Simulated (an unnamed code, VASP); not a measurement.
## Fe: VASP beside the unnamed code

File INCAR:

```
PREC = Accurate
ENCUT = 600
EDIFF = 1E-6
ISMEAR = 1
SIGMA = 0.1
LREAL = False
LASPH = True
NELM = 200
ALGO = Normal
ISIF = 2
LWAVE = False
LCHARG = True
ISPIN = 2
MAGMOM = 1.988
LORBIT = 11
LMAXMIX = 4
LELF = True
LVHAR = True
NBANDS = 18
GGA_COMPAT = False
```

Contents of KPOINTS:

```
regular mesh
0
Gamma
  16 16 16
```

The input POSCAR:

```
Fe
1.0
   -1.3745984210      1.3745984210      1.3745984210
    1.3745984210     -1.3745984210      1.3745984210
    1.3745984210      1.3745984210     -1.3745984210
Fe
1
Direct
    0.0000000000      0.0000000000      0.0000000000
```

Input for the unnamed code:

```yaml
crystal:
  lattice:
    - [-1.374598421, 1.374598421, 1.374598421]
    - [1.374598421, -1.374598421, 1.374598421]
    - [1.374598421, 1.374598421, -1.374598421]
  atoms:
    - { symbol: Fe, position: [0.0, 0.0, 0.0], spin: 1.988 }
hamiltonian:
  xc: lda
  pseudopotentials:
    kind: paw
    paw:
      Fe: "pseudopotentials/Fe.paw"
basis:
  ecutwfc: 420
  fft_grid_basis: typed
kpoints:
  mp_grid: { grid: [16, 16, 16], shift: [0, 0, 0] }
magnetization:
  spin_polarized: true
scf:
  occupations: { method: methfessel_paxton, width: 0.1 }
  lower_state_search: "off"
output:
  stress: true
  write_density: true
  write_potential: true
  elf: true
  volumetric_format: npy
```

Alike in both runs: task single point; functional LDA; k mesh 16 × 16 × 16; occupations methfessel-paxton of order 1, width 0.1 eV; collinear spin.

```csv
,VASP,unnamed code
version,VASP 6.6.1,unnamed code
potentials or method,"VASP PAW LDA potentials, release 64 (Fe_sv), cutoff 600 eV","plane waves (420 eV) with PAW, scalar-relativistic"
valence electrons in the cell,16,16
```

|  | VASP | unnamed code | unnamed code less VASP |
| --- | --- | --- | --- |
| pressure (GPa) | -4.7 | 0.0 | +4.66 |
| net moment per atom (μB) | 1.92 | 1.97 | +0.048 |
| size of the moment on the site where the two differ most (μB) | 1.89 | 1.97 | +0.084 |

LDA's correlation is that of Perdew and Zunger in VASP and of Perdew and Wang (1992) in the unnamed code. Site moments also hang on the region over which each program counts them. One of these differences is far larger than is usual between the two programs; its cause wasn't traced. The unnamed code's warnings: stability check not made.

Run times:

|  | VASP | unnamed code |
| --- | --- | --- |
| wall time | not given | 3.1 s |
| run on | 1 core | 2 threads |
| processor | AMD EPYC 9R45 (Zen 5) | Arm Neoverse V1 |
| launch command | `mpirun -np 1 vasp_std > vasp.out` | `dft run input.yaml --threads 2 --pin off --max-ram 5120MiB --backend cpu --events-out ev --progress --plain --runs-dir out` |

Each run was timed once on a shared host, so it is rough. A time includes anything else that the run computed. The unnamed code was a development build. These times show the scale of the cost.
